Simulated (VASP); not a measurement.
# Ga2O3 (R-3c) in VASP: single point with PBE

Aim: the single point of Ga2O3 with PBE.

All numbers are computed with VASP 6.6.1; they aren't measurements. Logs are shortened: lines on timing, memory, paths and dates and some standing lists are left out, and cuts for length are marked.

### Step 1. The cell of the first run

It takes space group R-3c (No. 167, trigonal). Conventional cell: a = 5.058 Å, b = 5.058 Å, c = 13.624 Å, α = 90.00°, β = 90.00°, γ = 120.00°. Ga (site symmetry 3) has 6 O at 1.95 to 2.10 Å within 2.6 Å. Within 2.9 Å of O (site symmetry 2) lie 4 Ga at 1.95 to 2.10 Å and 8 O at 2.66 to 2.88 Å.

### Step 2. Single point, PBE

INCAR reads:

```
PREC = Accurate
ENCUT = 600
EDIFF = 1E-6
ISMEAR = 0
SIGMA = 0.02
LREAL = F
LASPH = T
NELM = 120
ALGO = Normal
ISIF = 2
LWAVE = F
LCHARG = F
GGA = PE
NBANDS = 55
GGA_COMPAT = F
```

KPOINTS reads:

```
regular mesh
0
Gamma
  6 6 6
```

POSCAR reads:

```
Ga2O3
1.0
    2.5289757144      1.4601048263      4.5413217589
   -2.5289757144      1.4601048263      4.5413217589
    0.0000000000     -2.9202096021      4.5413217752
Ga O
4 6
Direct
    0.3558414568      0.3558414568      0.3558414568
    0.1441585432      0.1441585432      0.1441585432
    0.6441585432      0.6441585432      0.6441585432
    0.8558414568      0.8558414568      0.8558414568
    0.5531021185      0.9468978815      0.2500000000
    0.2500000000      0.5531021185      0.9468978815
    0.9468978815      0.2500000000      0.5531021185
    0.4468978815      0.0531021185      0.7500000000
    0.7500000000      0.4468978815      0.0531021185
    0.0531021185      0.7500000000      0.4468978815
```

Potentials or basis: VASP PAW PBE potentials, release 64 (Ga_d, O).

Command:

```
$ cat potpaw_PBE.64/Ga_d/POTCAR potpaw_PBE.64/O/POTCAR > POTCAR
$ mpirun -np 1 vasp_std > vasp.out
```

OUTCAR:

```text
PREC = Accurate
   ENCUT = 600
   EDIFF = 1E-6
   ISMEAR = 0
   LREAL = F
   LASPH = T
   NELM = 120
   ISIF = 2
   GGA = PE

 ion  position               nearest neighbor table
   1  0.356  0.356  0.356-   9 1.95   8 1.95  10 1.95   7 2.10   5 2.10   6 2.10   2 2.88
   2  0.144  0.144  0.144-  10 1.95   8 1.95   9 1.95   6 2.10   5 2.10   7 2.10   1 2.88
   3  0.644  0.644  0.644-   6 1.95   5 1.95   7 1.95  10 2.10   8 2.10   9 2.10   4 2.88
   4  0.856  0.856  0.856-   7 1.95   5 1.95   6 1.95   9 2.10   8 2.10  10 2.10   3 2.88
   5  0.553  0.947  0.250-   3 1.95   4 1.95   1 2.10   2 2.10
   6  0.250  0.553  0.947-   3 1.95   4 1.95   2 2.10   1 2.10
   7  0.947  0.250  0.553-   4 1.95   3 1.95   1 2.10   2 2.10
   8  0.447  0.053  0.750-   1 1.95   2 1.95   3 2.10   4 2.10
   9  0.750  0.447  0.053-   1 1.95   2 1.95   4 2.10   3 2.10
  10  0.053  0.750  0.447-   2 1.95   1 1.95   3 2.10   4 2.10

  LATTYP: Found a trigonal (rhomboedric) cell.
 ALAT       =     5.3991876783
 COS(alpha) =     0.5612041966

  Lattice vectors:

 A1 = (   2.5289757144,   1.4601048263,   4.5413217589)
 A2 = (  -2.5289757144,   1.4601048263,   4.5413217589)
 A3 = (   0.0000000000,  -2.9202096021,   4.5413217752)

Analysis of symmetry for initial positions (statically):
=====================================================================
 Subroutine PRICEL returns:
 Original cell was already a primitive cell.

 Routine SETGRP: Setting up the symmetry group for a
 trigonal (rhombohedral) supercell.

 Subroutine GETGRP returns: Found 12 space group operations
 (whereof  6 operations were pure point group operations)
 out of a pool of 12 trial point group operations.

The static configuration has the point symmetry S_6 .
 The point group associated with its full space group is D_3d.

Analysis of symmetry for dynamics (positions and initial velocities):
=====================================================================
 Subroutine PRICEL returns:
 Original cell was already a primitive cell.

 Routine SETGRP: Setting up the symmetry group for a
 trigonal (rhombohedral) supercell.

 Subroutine GETGRP returns: Found 12 space group operations
 (whereof  6 operations were pure point group operations)
 out of a pool of 12 trial point group operations.

The dynamic configuration has the point symmetry S_6 .
 The point group associated with its full space group is D_3d.

 Subroutine INISYM returns: Found 12 space group operations
 (whereof  6 operations are pure point group operations),
 and found     1 'primitive' translations

----------------------------------------------------------------------------------------

                                     Primitive cell

  volume of cell :     100.6149

  direct lattice vectors                    reciprocal lattice vectors
     2.528975714  1.460104826  4.541321759     0.197708502  0.114147057  0.073400069
    -2.528975714  1.460104826  4.541321759    -0.197708502  0.114147057  0.073400069
     0.000000000 -2.920209602  4.541321775     0.000000000 -0.228294113  0.073400070

  length of vectors
     5.399187678  5.399187678  5.399187678     0.239803612  0.239803612  0.239803612

  position of ions in fractional coordinates (direct lattice)
     0.355841457  0.355841457  0.355841457
     0.144158543  0.144158543  0.144158543
     0.644158543  0.644158543  0.644158543
     0.855841457  0.855841457  0.855841457
     0.553102119  0.946897882  0.250000000
     0.250000000  0.553102119  0.946897881
     0.946897881  0.250000000  0.553102119
     0.446897881  0.053102119  0.750000000
     0.750000000  0.446897882  0.053102119
     0.053102119  0.750000000  0.446897881

  ion indices of the primitive-cell ions
   primitive index   ion index
                 1           1
                 2           2
                 3           3
                 4           4
                 5           5
                 6           6
                 7           7
                 8           8
                 9           9
                10          10

----------------------------------------------------------------------------------------

 KPOINTS: regular mesh

Automatic generation of k-mesh.
 Grid dimensions read from file:
 generate k-points for:    6    6    6

 Generating k-lattice:

  Cartesian coordinates                     Fractional coordinates (reciprocal lattice)
     0.032951417  0.019024510  0.012233345     0.166666667  0.000000000  0.000000000
    -0.032951417  0.019024510  0.012233345     0.000000000  0.166666667  0.000000000
     0.000000000 -0.038049019  0.012233345     0.000000000  0.000000000  0.166666667

  Length of vectors
     0.039967269  0.039967269  0.039967269

  Shift w.r.t. Gamma in fractional coordinates (k-lattice)
     0.000000000  0.000000000  0.000000000

 Subroutine IBZKPT returns following result:
 ===========================================

 Found     32 irreducible k-points:

 Following reciprocal coordinates:
            Coordinates               Weight
  0.000000  0.000000  0.000000      1.000000
  0.166667  0.000000  0.000000      6.000000
  0.333333 -0.000000  0.000000      6.000000
  0.500000  0.000000  0.000000      3.000000
  0.166667  0.166667  0.000000      6.000000
  0.333333  0.166667  0.000000     12.000000
[... 16 lines left out ...]
  0.500000  0.500000  0.166667      6.000000
 -0.333333  0.500000  0.166667     12.000000
 [... further k-points ...]
   k-points           NKPTS =     32   k-points in BZ     NKDIM =     32   number of bands    NBANDS=     55
   number of dos      NEDOS =    301   number of ions     NIONS =     10
   total plane-waves  NPLWV = 110592
   dimension x,y,z NGX =    48 NGY =   48 NGZ =   48
   dimension x,y,z NGXF=    96 NGYF=   96 NGZF=   96
   ions per type =               4   6
   NGX,Y,Z   is equivalent  to a cutoff of  14.78, 14.78, 14.78 a.u.
   NGXF,Y,Z  is equivalent  to a cutoff of  29.56, 29.56, 29.56 a.u.
 SYSTEM =  unknown system
   PREC   = accura    normal or accurate (medium, high low for compatibility)
   ISTART =      0    job   : 0-new  1-cont  2-samecut
   ICHARG =      2    charge: 1-file 2-atom 10-const
   ISPIN  =      1    spin polarized calculation?
   LNONCOLLINEAR =      F non collinear calculations
   LSORBIT =      F    spin-orbit coupling
   LASPH  =      T    aspherical Exc in radial PAW
   ENCUT  =  600.0 eV  44.10 Ry    6.64 a.u.  10.78 10.78 10.78*2*pi/ulx,y,z
   NELM   =    120;   NELMIN=  2; NELMDL= -5     # of ELM steps
   EDIFF  = 0.1E-05   stopping-criterion for ELM
   LREAL  =      F    real-space projection
   EDIFFG = 0.1E-04   stopping-criterion for IOM
   NSW    =      0    number of steps for IOM
   IBRION =     -1    ionic relax: 0-MD 1-quasi-New 2-CG
   NFREE  =      0    steps in history (QN), initial steepest desc. (CG)
   ISIF   =      2    stress and relaxation
   ISYM   =      2    0-nonsym 1-usesym 2-fastsym
   POTIM  = 0.5000    time-step for ionic-motion
   TEBEG  =    0.0;   TEEND  =   0.0 temperature during run
   PSTRESS=    0.0 pullay stress
   NELECT =      88.0000    total number of electrons
   NUPDOWN=      -1.0000    fix difference up-down
   EMIN   =  10.00;   EMAX   =-10.00  energy-range for DOS
   EFERMI =   0.00;   METHOD = LEGACY
   ISMEAR =     0;   SIGMA  =   0.02  broadening in eV -4-tet -1-fermi 0-gaus
   EFERMI_NEDOS =   21; number of points for ismear=-14 and -15
   IALGO  =     38    algorithm
   IMIX   =      4    mixing-type and parameters
     AMIX     =   0.40;   BMIX     =  1.00
     AMIX_MAG =   1.60;   BMIX_MAG =  1.00
  volume/ion in A,a.u.               =      10.06        67.90
  Fermi-wavevector in a.u.,A,eV,Ry     =   1.565603  2.958561 33.349414  2.451113
  Thomas-Fermi vector in A             =   2.668055
   LORBIT       =      0    0 simple, 1 ext, 2 COOP (PROOUT), +10 PAW based schemes
   GGA     = PE    functional components
   LHFCALC =     F    Hartree Fock is set to
   AEXX    =    0.0000 exact exchange contribution
   IVDW    =     0    specifies the selected vdW correction
   LEPSILON=     F    determine dielectric tensor
   LRPA    =     F    only Hartree local field effects (RPA)
 non-spin polarized calculation
 Gauss-broadening in eV      SIGMA  =   0.02
  energy-cutoff  :      600.00
  volume of cell :      100.61
 maximum number of plane-waves:      3378
 NGX is ok and might be reduce to    48
   NGX = 21   NGY = 21   NGZ = 21

 number of electron      88.0000001 magnetization

 Free energy of the ion-electron system (eV)
  ---------------------------------------------------
  ext. energy  EPLUGINS =         0.00000000
  ---------------------------------------------------
  free energy    TOTEN  =       -59.40831432 eV

  energy without entropy =      -59.40831432  energy(sigma->0) =      -59.40831432

 E-fermi :   4.2200     XC(G=0): -11.9612

 val. band max:        4.1020396171   @ k =  -0.1667   0.1667   0.0000
 cond. band min:       6.4930586064   @ k =   0.0000   0.0000   0.0000
 fundamental gap:      2.3910189893
 Fermi energy:         4.2199518535

 k-point     1 :       0.0000    0.0000    0.0000
  band No.  band energies     occupation
      1     -14.5799      2.00000
      2     -12.7214      2.00000
      3     -12.7214      2.00000
      4     -12.6979      2.00000
      5     -12.6792      2.00000
      6     -12.6792      2.00000
[... 47 lines left out ...]
     54      14.9930      0.00000
     55      16.0644      0.00000

 k-point     2 :       0.1667    0.0000    0.0000
  band No.  band energies     occupation
      1     -14.4620      2.00000
      2     -12.8440      2.00000
      3     -12.7334      2.00000
      4     -12.7287      2.00000
      5     -12.6883      2.00000
      6     -12.6681      2.00000
[... 47 lines left out ...]
     54      15.5912      0.00000
     55      15.8879      0.00000
[... 1216 lines left out ...]
     54      16.0192      0.00000
     55      16.1035      0.00000

 k-point    24 :      -0.3333    0.5000    0.1667
  band No.  band energies     occupation
      1     -13.6169      2.00000
      2     -13.3274      2.00000
      3     -13.0407      2.00000
      4     -12.9262      2.00000
      5     -12.7154      2.00000
      6     -12.6765      2.00000
[... 47 lines left out ...]
     54      15.8534      0.00000
     55      16.1428      0.00000

 [... further k-points ...]
[... 5 lines left out ...]
  --------------------------------------------------------------------------------------
  -------------------------------------------------------------------------------------
  Total        0.4470654      0.4470654      0.3737512      0.0000000     -0.0000000      0.0000000
  in kB        7.1190078      7.1190078      5.9515617      0.0000000     -0.0000000      0.0000000
  external PRESSURE =       6.7298591 kB  Pullay stress =       0.0000000 kB

 VOLUME and BASIS-vectors are now :
 -----------------------------------------------------------------------------
  energy-cutoff  :      600.00
  volume of cell :      100.61
      direct lattice vectors                 reciprocal lattice vectors
     2.528975714  1.460104826  4.541321759     0.197708502  0.114147057  0.073400069
    -2.528975714  1.460104826  4.541321759    -0.197708502  0.114147057  0.073400069
     0.000000000 -2.920209602  4.541321775     0.000000000 -0.228294113  0.073400070

 POSITION                                       TOTAL-FORCE (eV/Angst)
 -----------------------------------------------------------------------------------
      0.00000      0.00000      4.84797         0.000000      0.000000      0.012194
      0.00000      0.00000      1.96401         0.000000     -0.000000     -0.012194
      0.00000      0.00000      8.77599         0.000000     -0.000000     -0.012194
      0.00000      0.00000     11.65995         0.000000      0.000000      0.012194
     -0.99590      1.46010      7.94731         0.001764      0.000000     -0.000000
     -0.76654     -1.59253      7.94731        -0.000882      0.001527     -0.000000
      1.76244      0.13242      7.94731        -0.000882     -0.001527      0.000000
      0.99590     -1.46010      5.67665        -0.001764      0.000000     -0.000000
      0.76654      1.59253      5.67665         0.000882     -0.001527      0.000000
     -1.76244     -0.13242      5.67665         0.000882      0.001527     -0.000000
 -----------------------------------------------------------------------------------
    total drift:                               -0.000000     -0.000000     -0.000000

  FREE ENERGIE OF THE ION-ELECTRON SYSTEM (eV)
  ---------------------------------------------------
  free  energy   TOTEN  =       -59.4083143213 eV

  energy  without entropy=      -59.4083143213  energy(sigma->0) =      -59.40831432
```

Run time: 7.7 min. Hardware: 1 thread of Oxide Virtual Turin-like, shared host; peak memory 0.37 GiB.

Results:

- Free energy: -59.4083 eV
- Pressure: 0.7 GPa
- Largest force: 0.012 eV/Å
- Band gap on the k mesh: 2.39 eV (least direct gap 2.62 eV)

Forces on the atoms (eV/Å):
```
Ga   0.000  0.000  0.012
Ga   0.000  0.000 -0.012
Ga   0.000  0.000 -0.012
Ga   0.000  0.000  0.012
O    0.002  0.000  0.000
O   -0.001  0.002  0.000
O   -0.001 -0.002  0.000
O   -0.002  0.000  0.000
O    0.001 -0.002  0.000
O    0.001  0.002  0.000
```

Levels at points of the mesh, in eV from the valence-band top:
```
           k point  band 40  band 41  band 42  band 43  band 44  band 45  band 46  band 47  band 48  band 49
(0.00, 0.00, 0.00)    -0.32    -0.32    -0.31    -0.23    -0.23     2.39     6.30     6.55     8.50     9.85
(0.50, 0.00, 0.00)    -1.17    -0.93    -0.93    -0.15    -0.15     6.00     6.00     6.37     6.37     9.63
(0.50, 0.50, 0.00)    -0.97    -0.82    -0.69    -0.25    -0.15     6.12     6.34     7.23     7.26     8.47
(0.50, 0.50, 0.50)    -1.42    -0.29    -0.29    -0.29    -0.29     5.47     5.47     7.48     7.48     9.19
```
